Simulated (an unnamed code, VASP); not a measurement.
## Two plane-wave programs on ZrS

```
Zr S
1.0
     2.58308    2.58308    0.00000
    -2.58308    2.58308    0.00000
     0.00000    0.00000    5.01117
Zr S
2 2
Direct
  0.00000 0.00000 0.00000
  0.50000 0.50000 0.50000
  0.50000 0.50000 0.00000
  0.00000 0.00000 0.50000
```

Change from the starting cell: strain along c alone, the other axes held, atoms relaxed: -3.0 %.

Alike in both runs: task single point; functional PBEsol; k mesh 14 × 14 × 10; occupations gaussian, width 0.1 eV; no spin polarisation.

|  | VASP | unnamed code |
| --- | --- | --- |
| version | VASP 6.6.1 | unnamed code |
| potentials or method | VASP PAW PBE potentials, release 64 (Zr_sv, S), cutoff 520 eV | scalar-relativistic, plane waves, PAW |
| valence electrons in the cell | 36 | 36 |

The unnamed code gave:

| Item | Value |
| --- | --- |
| gap on the k mesh at the Fermi level (eV) | none |
| pressure (GPa) | 5.2 |
| traceless stress, the component that is largest in VASP (GPa) | 7.73 |

What did VASP give for the same quantities?

gap on the k mesh at the Fermi level (eV): none; pressure (GPa): 5.4; traceless stress, the component that is largest in VASP (GPa): 7.76.

VASP's potentials were made for PBE, not for PBEsol. A gap of «none» marks a metal or a gap that the smearing closes.

Cost of the runs:

|  | VASP | unnamed code |
| --- | --- | --- |
| wall time | not given | 18 s |
| run on | 1 core | 1 thread |
| processor | AMD EPYC 7R13 | Arm Neoverse V2 |
| launch command | `mpirun -np 1 vasp_std > vasp.out` | `dft run input.yaml --threads 1 --pin off --max-ram 2560MiB --backend cpu --events-out ev --progress --plain --runs-dir out` |

Each run was timed once on a shared host, so it is rough. A time includes anything else that the run computed. The unnamed code was a development build. These times show the scale of the cost.
